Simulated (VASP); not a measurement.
# Sn (P6_3/mmc) in VASP: notebook, part 2 of 2

VASP 6.6.1. Earlier steps stand in the parts before.

### Step 3. Single point, PBE

This run uses another cell than the first one, of 32.07 Å³/atom.

Contents of INCAR:

```
PREC = Accurate
ENCUT = 520
EDIFF = 1E-6
ISMEAR = 0
SIGMA = 0.1
LREAL = False
LASPH = True
NELM = 60
ALGO = Normal
ISIF = 2
LWAVE = False
LCHARG = False
GGA = PE
NBANDS = 36
```

Contents of KPOINTS:

```
Automatic mesh
0
Gamma
  6 6 4
```

Contents of POSCAR:

```
Sn
1.0
    4.4782619165      0.0000000000      0.0000000000
   -2.2391309582      3.8782885845      0.0000000000
    0.0000000000      0.0000000000      7.3853466681
Sn
4
Direct
    0.6666666667      0.3333333333      0.0627911807
    0.3333333333      0.6666666667      0.5627911807
    0.6666666667      0.3333333333      0.4372088193
    0.3333333333      0.6666666667      0.9372088193
```

Potentials or basis: VASP PAW PBE potentials, release 64 (Sn_d).

The run is started by

```
> cat potpaw_PBE.64/Sn_d/POTCAR > POTCAR
> mpirun -np 1 vasp_std > vasp.out
```

OUTCAR:

```text
PREC = Accurate
   ENCUT = 520
   EDIFF = 1E-6
   ISMEAR = 0
   LREAL = False
   LASPH = True
   NELM = 60
   ISIF = 2
   GGA = PE

 ion  position               nearest neighbor table
   1  0.667  0.333  0.063-   4 2.75   4 2.75   4 2.75   3 2.77
   2  0.333  0.667  0.563-   3 2.75   3 2.75   3 2.75   4 2.77
   3  0.667  0.333  0.437-   2 2.75   2 2.75   2 2.75   1 2.77
   4  0.333  0.667  0.937-   1 2.75   1 2.75   1 2.75   2 2.77

  LATTYP: Found a hexagonal cell.
 ALAT       =     4.4782619165
 C/A-ratio  =     1.6491546957

  Lattice vectors:

 A1 = (   4.4782619165,   0.0000000000,   0.0000000000)
 A2 = (  -2.2391309582,   3.8782885845,   0.0000000000)
 A3 = (   0.0000000000,   0.0000000000,   7.3853466681)

Analysis of symmetry for initial positions (statically):
=====================================================================
 Subroutine PRICEL returns:
 Original cell was already a primitive cell.

 Routine SETGRP: Setting up the symmetry group for a
 hexagonal supercell.

 Subroutine GETGRP returns: Found 24 space group operations
[... 167 lines left out ...]

 E-fermi :   6.3851     XC(G=0):  -9.1495

 val. band max:        6.3288844235   @ k =   0.0000   0.0000   0.0000
 cond. band min:       6.4511613919   @ k =   0.0000   0.0000   0.2500
 fundamental gap:      0.1222769684
 Fermi energy:         6.3850832013

 k-point     1 :       0.0000    0.0000    0.0000
  band No.  band energies     occupation
      1     -15.5433      2.00000
      2     -15.5433      2.00000
      3     -15.4783      2.00000
      4     -15.4783      2.00000
      5     -15.4767      2.00000
      6     -15.4526      2.00000
[... 808 lines left out ...]
     35      11.9776      0.00000
     36      11.9776      0.00000

------------------------ aborting loop because EDIFF is reached ----------------------------------------

  FORCE on cell =-STRESS in cart. coord.  units (eV):
  Direction    XX          YY          ZZ          XY          YZ          ZX
  --------------------------------------------------------------------------------------
  -------------------------------------------------------------------------------------
  Total        5.6845925      5.6845925      5.1942035      0.0000000      0.0000000     -0.0000000
  in kB       71.0050803     71.0050803     64.8797319      0.0000000      0.0000000     -0.0000000
  external PRESSURE =      68.9632975 kB  Pullay stress =       0.0000000 kB

 VOLUME and BASIS-vectors are now :
 -----------------------------------------------------------------------------
  energy-cutoff  :      520.00
  volume of cell :      128.27
      direct lattice vectors                 reciprocal lattice vectors
     4.478261917  0.000000000  0.000000000     0.223300919  0.128922846  0.000000000
    -2.239130958  3.878288584  0.000000000     0.000000000  0.257845691  0.000000000
     0.000000000  0.000000000  7.385346668     0.000000000  0.000000000  0.135403258

 POSITION                                       TOTAL-FORCE (eV/Angst)
 -----------------------------------------------------------------------------------
      2.23913      1.29276      0.46373        -0.000000     -0.000000      0.059851
     -0.00000      2.58553      4.15641         0.000000     -0.000000      0.059851
      2.23913      1.29276      3.22894         0.000000     -0.000000     -0.059851
     -0.00000      2.58553      6.92161         0.000000      0.000000     -0.059851
 -----------------------------------------------------------------------------------
    total drift:                               -0.000000      0.000000      0.000000

  FREE ENERGIE OF THE ION-ELECTRON SYSTEM (eV)
  ---------------------------------------------------
  free  energy   TOTEN  =       -14.9383738911 eV

  energy  without entropy=      -14.9372174039  energy(sigma->0) =      -14.93779565
```

Wall time 49 s (1 thread of Intel Xeon 6975P-C (Granite Rapids), shared host); peak memory 0.28 GiB.

What came out:

- Free energy: -14.9384 eV
- Pressure: 6.9 GPa
- Largest force: 0.060 eV/Å

Forces in eV/Å, atoms in the order of the input:
```
Sn   0.000  0.000  0.060
Sn   0.000  0.000  0.060
Sn   0.000  0.000 -0.060
Sn   0.000  0.000 -0.060
```

Levels at points of the mesh, in eV from the Fermi level:
| k point | band 24 | band 25 | band 26 | band 27 | band 28 | band 29 | band 30 | band 31 | band 32 | band 33 |
| --- | --- | --- | --- | --- | --- | --- | --- | --- | --- | --- |
| (0.00, 0.00, 0.00) | -1.28 | -1.28 | -0.14 | -0.10 | -0.06 | 0.17 | 0.17 | 1.94 | 1.94 | 2.35 |
| (0.50, 0.00, 0.00) | -5.90 | -3.93 | -2.69 | -2.39 | -1.27 | 0.54 | 1.39 | 3.13 | 3.23 | 3.72 |
| (0.00, 0.00, 0.50) | -4.18 | -0.72 | -0.72 | -0.72 | -0.72 | 0.54 | 0.54 | 2.91 | 2.91 | 2.91 |
| (0.50, 0.00, 0.50) | -6.84 | -2.22 | -2.22 | -2.11 | -2.11 | 0.50 | 0.50 | 1.87 | 1.87 | 5.25 |

Caveat: the cell stands under pressure; spin-orbit coupling is left out, which moves the levels of the heavy elements.

### Step 4. Single point, PBE

Contents of INCAR:

```
PREC = Accurate ; ENCUT = 520
EDIFF = 1E-6 ; ISMEAR = 0
SIGMA = 0.01 ; LREAL = False
LASPH = True ; NELM = 100
ALGO = Normal ; ISIF = 2
LWAVE = False ; LCHARG = False
GGA = PE ; NBANDS = 36
```

Contents of KPOINTS:

```
regular mesh
0
Gamma
  12 12 6
```

Contents of POSCAR:

```
Sn
1.0
    4.6930968373      0.0000000000      0.0000000000
   -2.3465484186      4.0643410835      0.0000000000
    0.0000000000      0.0000000000      7.7139746449
Sn
4
Direct
    0.6666666667      0.3333333333      0.0625968085
    0.3333333333      0.6666666667      0.5625968085
    0.6666666667      0.3333333333      0.4374031915
    0.3333333333      0.6666666667      0.9374031915
```

The run is started by

```
> cat potpaw_PBE.64/Sn_d/POTCAR > POTCAR
> mpirun -np 1 vasp_std > vasp.out
```

Wall time 2.5 min (1 thread of Intel Xeon 6975P-C (Granite Rapids), shared host); peak memory 0.44 GiB.

The run converged. Its results:

```
Free energy            : -15.3204 eV
Pressure               : -0.1 GPa
Band gap on the k mesh : zero (bands 28 and 29 overlap by 0.09 eV)
```

Levels at points of the mesh, in eV from the Fermi level:
```tsv
k point	band 24	band 25	band 26	band 27	band 28	band 29	band 30	band 31	band 32	band 33
(0.00, 0.00, 0.00)	-1.14	-1.10	-1.10	-0.36	-0.04	0.12	0.12	1.94	1.94	2.28
(0.50, 0.00, 0.00)	-5.62	-3.32	-2.28	-1.96	-1.07	0.63	1.07	3.13	3.15	3.51
(0.00, 0.00, 0.50)	-4.06	-0.62	-0.62	-0.62	-0.62	0.21	0.21	2.80	2.80	2.80
(0.50, 0.00, 0.50)	-6.41	-1.90	-1.90	-1.78	-1.78	0.44	0.44	1.96	1.96	4.89
```

Caveat: spin-orbit coupling is left out, which moves the levels of the heavy elements.

### Step 5. Summary

```csv
cell,k mesh,smearing,gap on the mesh (eV),pressure (GPa)
"a = 4.693, b = 4.693, c = 7.714 Å, angles 90.0, 90.0, 120.0°, 4 atoms",12 × 12 × 6,gaussian 0.1 eV,none,-0.1
"a = 4.478, b = 4.478, c = 7.385 Å, angles 90.0, 90.0, 120.0°, 4 atoms",6 × 6 × 4,gaussian 0.1 eV,-,6.9
"a = 4.693, b = 4.693, c = 7.714 Å, angles 90.0, 90.0, 120.0°, 4 atoms",12 × 12 × 6,gaussian 0.01 eV,none,-0.1
```

Alike in all rows: task single point; level PBE; potentials or basis VASP PAW PBE potentials, release 64 (Sn_d); no spin polarisation; cutoff (eV) 520.

Caveats: spin-orbit coupling is left out, which moves the levels of the heavy elements; the cell stands under pressure (at least some runs).

Absolute energies hang on the potentials; compare differences alone.
